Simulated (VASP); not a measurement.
# F (Pm-3m) in VASP: relaxation of cell and atoms with PBE

Aim: the relaxation of cell and atoms of F with PBE.

Everything below comes from runs of VASP 6.6.1. Logs are shortened: lines on timing, memory, paths and dates and some standing lists are left out, and cuts for length are marked.

## (1) The cell of the first run

Symmetry: Pm-3m, No. 221, cubic system. The conventional cell has a = 2.241 Å, b = 2.241 Å, c = 2.241 Å, α = 90.00°, β = 90.00°, γ = 90.00°. F (site symmetry m-3m) has 6 F at 2.24 Å within 3.0 Å.

## (2) Relaxation of cell and atoms, PBE, target pressure -0.82 GPa, at which the enthalpy is minimised

File INCAR:

```
SYSTEM = F
PREC     = Accurate       ! precision mode
ENCUT    = 1350           ! plane-wave cutoff, eV
EDIFF    = 1E-7           ! SCF threshold, eV
ISMEAR   = -1             ! smearing method
SIGMA    = 0.08           ! smearing width, eV
LREAL    = .FALSE.        ! projectors in reciprocal space
LASPH    = .TRUE.         ! aspherical terms in the spheres
NELM     = 120            ! most SCF steps
ALGO     = Normal         ! electronic algorithm
ISIF     = 3              ! what is computed and relaxed
LWAVE    = .FALSE.        ! write WAVECAR
LCHARG   = .FALSE.        ! write CHGCAR
GGA      = PE             ! functional
IBRION   = 2              ! ionic algorithm
NSW      = 60             ! ionic steps
EDIFFG   = -0.005         ! ionic threshold
PSTRESS  = -8.2         
GGA_COMPAT= .FALSE.      
NELMIN   = 4
```

File KPOINTS:

```
Automatic mesh
0
G
  16 16 16
  0 0 0
```

File POSCAR:

```
F
1.0
    2.2405466348      0.0000000000      0.0000000000
    0.0000000000      2.2405466348      0.0000000000
    0.0000000000      0.0000000000      2.2405466348
F
1
Direct
    0.0000000000      0.0000000000      0.0000000000
```

Potentials or basis: VASP PAW PBE potentials, release 64 (F_h).

Started as:

```sh
$ cat potpaw_PBE.64/F_h/POTCAR > POTCAR
$ mpirun -np 1 vasp_std > vasp.out
```

OUTCAR:

```text
SYSTEM = F
   PREC = Accurate
   ENCUT = 1350
   EDIFF = 1E-7
   ISMEAR = -1
   LREAL = .FALSE.
   LASPH = .TRUE.
   NELM = 120
   ISIF = 3
   GGA = PE
   IBRION = 2
   NSW = 60
   EDIFFG = -0.005
   PSTRESS = -8.2
   NELMIN = 4

 ion  position               nearest neighbor table
   1  0.000  0.000  0.000-

  LATTYP: Found a simple cubic cell.
 ALAT       =     2.2405466348

  Lattice vectors:

 A1 = (   2.2405466348,   0.0000000000,   0.0000000000)
 A2 = (   0.0000000000,   2.2405466348,   0.0000000000)
 A3 = (   0.0000000000,   0.0000000000,   2.2405466348)

Analysis of symmetry for initial positions (statically):
=====================================================================
 Subroutine PRICEL returns:
 Original cell was already a primitive cell.

 Routine SETGRP: Setting up the symmetry group for a
 simple cubic supercell.

 Subroutine GETGRP returns: Found 48 space group operations
 (whereof 48 operations were pure point group operations)
 out of a pool of 48 trial point group operations.

The static configuration has the point symmetry O_h .

Analysis of symmetry for dynamics (positions and initial velocities):
=====================================================================
 Subroutine PRICEL returns:
 Original cell was already a primitive cell.

 Routine SETGRP: Setting up the symmetry group for a
 simple cubic supercell.

 Subroutine GETGRP returns: Found 48 space group operations
 (whereof 48 operations were pure point group operations)
 out of a pool of 48 trial point group operations.

The dynamic configuration has the point symmetry O_h .

 Subroutine INISYM returns: Found 48 space group operations
 (whereof 48 operations are pure point group operations),
 and found     1 'primitive' translations

----------------------------------------------------------------------------------------

                                     Primitive cell

  volume of cell :      11.2477

  direct lattice vectors                    reciprocal lattice vectors
     2.240546635  0.000000000  0.000000000     0.446319655  0.000000000  0.000000000
     0.000000000  2.240546635  0.000000000     0.000000000  0.446319655  0.000000000
     0.000000000  0.000000000  2.240546635     0.000000000  0.000000000  0.446319655

  length of vectors
     2.240546635  2.240546635  2.240546635     0.446319655  0.446319655  0.446319655

  position of ions in fractional coordinates (direct lattice)
     0.000000000  0.000000000  0.000000000

  ion indices of the primitive-cell ions
   primitive index   ion index
                 1           1

----------------------------------------------------------------------------------------

 KPOINTS: Automatic mesh

Automatic generation of k-mesh.
 Grid dimensions read from file:
 generate k-points for:   16   16   16

 Generating k-lattice:

  Cartesian coordinates                     Fractional coordinates (reciprocal lattice)
     0.027894978  0.000000000  0.000000000     0.062500000  0.000000000  0.000000000
     0.000000000  0.027894978  0.000000000     0.000000000  0.062500000  0.000000000
     0.000000000  0.000000000  0.027894978     0.000000000  0.000000000  0.062500000

  Length of vectors
     0.027894978  0.027894978  0.027894978

  Shift w.r.t. Gamma in fractional coordinates (k-lattice)
     0.000000000  0.000000000  0.000000000

 Subroutine IBZKPT returns following result:
 ===========================================

 Found    165 irreducible k-points:

 Following reciprocal coordinates:
            Coordinates               Weight
  0.000000  0.000000  0.000000      1.000000
  0.062500  0.000000  0.000000      6.000000
  0.125000  0.000000  0.000000      6.000000
  0.187500  0.000000  0.000000      6.000000
  0.250000  0.000000  0.000000      6.000000
  0.312500  0.000000  0.000000      6.000000
[... 16 lines left out ...]
  0.437500  0.125000  0.000000     24.000000
  0.500000  0.125000  0.000000     12.000000
 [... further k-points ...]
   k-points           NKPTS =    165   k-points in BZ     NKDIM =    165   number of bands    NBANDS=      7
   number of dos      NEDOS =    301   number of ions     NIONS =      1
   total plane-waves  NPLWV =  21952
   dimension x,y,z NGX =    28 NGY =   28 NGZ =   28
   dimension x,y,z NGXF=    56 NGYF=   56 NGZF=   56
   ions per type =               1
   NGX,Y,Z   is equivalent  to a cutoff of  20.78, 20.78, 20.78 a.u.
   NGXF,Y,Z  is equivalent  to a cutoff of  41.55, 41.55, 41.55 a.u.
 SYSTEM =  F
   PREC   = accura    normal or accurate (medium, high low for compatibility)
   ISTART =      0    job   : 0-new  1-cont  2-samecut
   ICHARG =      2    charge: 1-file 2-atom 10-const
   ISPIN  =      1    spin polarized calculation?
   LNONCOLLINEAR =      F non collinear calculations
   LSORBIT =      F    spin-orbit coupling
   LASPH  =      T    aspherical Exc in radial PAW
   ENCUT  = 1350.0 eV  99.22 Ry    9.96 a.u.   6.71  6.71  6.71*2*pi/ulx,y,z
   NELM   =    120;   NELMIN=  4; NELMDL= -5     # of ELM steps
   EDIFF  = 0.1E-06   stopping-criterion for ELM
   LREAL  =      F    real-space projection
   EDIFFG = -.5E-02   stopping-criterion for IOM
   NSW    =     60    number of steps for IOM
   IBRION =      2    ionic relax: 0-MD 1-quasi-New 2-CG
   NFREE  =      1    steps in history (QN), initial steepest desc. (CG)
   ISIF   =      3    stress and relaxation
   ISYM   =      2    0-nonsym 1-usesym 2-fastsym
   POTIM  = 0.5000    time-step for ionic-motion
   TEBEG  =    0.0;   TEEND  =   0.0 temperature during run
   PSTRESS=   -8.2 pullay stress
   NELECT =       7.0000    total number of electrons
   NUPDOWN=      -1.0000    fix difference up-down
   EMIN   =  10.00;   EMAX   =-10.00  energy-range for DOS
   EFERMI =   0.00;   METHOD = LEGACY
   ISMEAR =    -1;   SIGMA  =   0.08  broadening in eV -4-tet -1-fermi 0-gaus
   EFERMI_NEDOS =   21; number of points for ismear=-14 and -15
   IALGO  =     38    algorithm
   IMIX   =      4    mixing-type and parameters
     AMIX     =   0.40;   BMIX     =  1.00
     AMIX_MAG =   1.60;   BMIX_MAG =  1.00
  volume/ion in A,a.u.               =      11.25        75.90
  Fermi-wavevector in a.u.,A,eV,Ry     =   1.397720  2.641308 26.580631  1.953621
  Thomas-Fermi vector in A             =   2.520949
   LORBIT       =      0    0 simple, 1 ext, 2 COOP (PROOUT), +10 PAW based schemes
   GGA     = PE    functional components
   LHFCALC =     F    Hartree Fock is set to
   AEXX    =    0.0000 exact exchange contribution
   IVDW    =     0    specifies the selected vdW correction
   LEPSILON=     F    determine dielectric tensor
   LRPA    =     F    only Hartree local field effects (RPA)
 conjugate gradient relaxation of ions
 non-spin polarized calculation
  energy-cutoff  :     1350.00
  volume of cell :       11.25
 maximum number of plane-waves:      1328
 NGX is ok and might be reduce to    28

--------------------------------------- Ionic step        1  -------------------------------------------

 number of electron       7.0000001 magnetization

 Free energy of the ion-electron system (eV)
  ---------------------------------------------------
  ext. energy  EPLUGINS =         0.00000000
  ---------------------------------------------------
  free energy    TOTEN  =        -1.05440227 eV

  energy without entropy =       -1.01264813  energy(sigma->0) =       -1.03352520

------------------------ aborting loop because EDIFF is reached ----------------------------------------

  FORCE on cell =-STRESS in cart. coord.  units (eV):
  Direction    XX          YY          ZZ          XY          YZ          ZX
  --------------------------------------------------------------------------------------
  -------------------------------------------------------------------------------------
  Total       -0.2865359     -0.2865359     -0.2865359      0.0000000      0.0000000      0.0000000
  in kB      -40.8157341    -40.8157341    -40.8157341      0.0000000      0.0000000      0.0000000
  external PRESSURE =     -32.6157341 kB  Pullay stress =      -8.2000000 kB
[... 96 lines left out ...]
  enthalpy is  TOTEN    =        -1.1194035067 eV   P V=       -0.0541686809

--------------------------------------- Ionic step        4  -------------------------------------------

 number of electron       7.0000001 magnetization

 Free energy of the ion-electron system (eV)
  ---------------------------------------------------
  ext. energy  EPLUGINS =         0.00000000
  ---------------------------------------------------
  free energy    TOTEN  =        -1.06534028 eV

  energy without entropy =       -1.02718835  energy(sigma->0) =       -1.04626432

 E-fermi :  -2.4394     XC(G=0):  -9.8958

 val. band max:       -2.4407902194   @ k =   0.2500   0.1250   0.0625
 cond. band min:      -2.4246894757   @ k =   0.3125   0.0625   0.0625
 fundamental gap:      0.0161007436
 Fermi energy:        -2.4393919829

 k-point     1 :       0.0000    0.0000    0.0000
  band No.  band energies     occupation
      1     -24.7727      2.00000
      2      -2.5434      1.57149
      3      -2.5434      1.57149
      4      -2.5434      1.57149
      5      10.0815      0.00000
      6      25.9908      0.00000
      7      25.9908      0.00000
[... 221 lines left out ...]
 k-point    24 :       0.5000    0.1250    0.0000
  band No.  band energies     occupation
      1     -23.3868      2.00000
      2      -7.0252      2.00000
      3      -2.7109      1.93499
      4      -2.0504      0.01535
      5      16.2168      0.00000
      6      19.3887      0.00000
      7      30.7087      0.00000

 [... further k-points ...]

------------------------ aborting loop because EDIFF is reached ----------------------------------------

  FORCE on cell =-STRESS in cart. coord.  units (eV):
  Direction    XX          YY          ZZ          XY          YZ          ZX
  --------------------------------------------------------------------------------------
  -------------------------------------------------------------------------------------
  Total       -0.0552041     -0.0552041     -0.0552041      0.0000000      0.0000000      0.0000000
  in kB       -8.3720576     -8.3720576     -8.3720576      0.0000000      0.0000000      0.0000000
  external PRESSURE =      -0.1720576 kB  Pullay stress =      -8.2000000 kB
[... 16 lines left out ...]
  FREE ENERGIE OF THE ION-ELECTRON SYSTEM (eV)
  ---------------------------------------------------
  free  energy   TOTEN  =        -1.0653402820 eV

  energy  without entropy=       -1.0271883536  energy(sigma->0) =       -1.04626432

  enthalpy is  TOTEN    =        -1.1194098147 eV   P V=       -0.0540695327

 reached required accuracy - stopping structural energy minimisation
```

Run time: 100 s. Hardware: 1 thread of Intel Xeon Platinum 8259CL at 2.50GHz (Skylake/Cascade Lake), shared host; peak memory 0.18 GiB.

Results:

| Quantity | Value |
| --- | --- |
| Free energy | -1.0653 eV |
| Relaxed volume | 10.56 Å³/atom |
| Relaxed cell | a = 2.194 Å, b = 2.194 Å, c = 2.194 Å, α = 90.00°, β = 90.00°, γ = 90.00° |
| Space group after relaxing (to 0.1 Å) | Pm-3m (No. 221) |
| Energy change on relaxing (the run minimises the enthalpy) | -10.9 meV/atom |
| Ionic steps | 4 |
| Pressure after relaxing | -0.8 GPa |
| Band gap on the k mesh | zero (an odd number of electrons rules out a gap without spin polarisation) |

Step by step:
```
step  energy change (eV)  largest force (eV/Å)  pressure (GPa)  volume (Å³)
   1              0.0000                0.0000           -4.08        11.25
   2             -0.0076                0.0000           -2.49        10.88
   3             -0.0108                0.0000           -0.93        10.58
   4             -0.0109                0.0000           -0.84        10.56
```

Final structure:
```
F
1.0
     2.19423    0.00000    0.00000
     0.00000    2.19423    0.00000
     0.00000    0.00000    2.19423
F
1
Cartesian
  0.0000 0.0000 0.0000
```

Caveat: the cell is relaxed towards a set pressure, so the run minimises the enthalpy, not the energy; the nearest neighbours stand farther apart than a usual bond; an odd number of electrons without spin polarisation forces a metal; a magnetic or distorted state may lie lower.
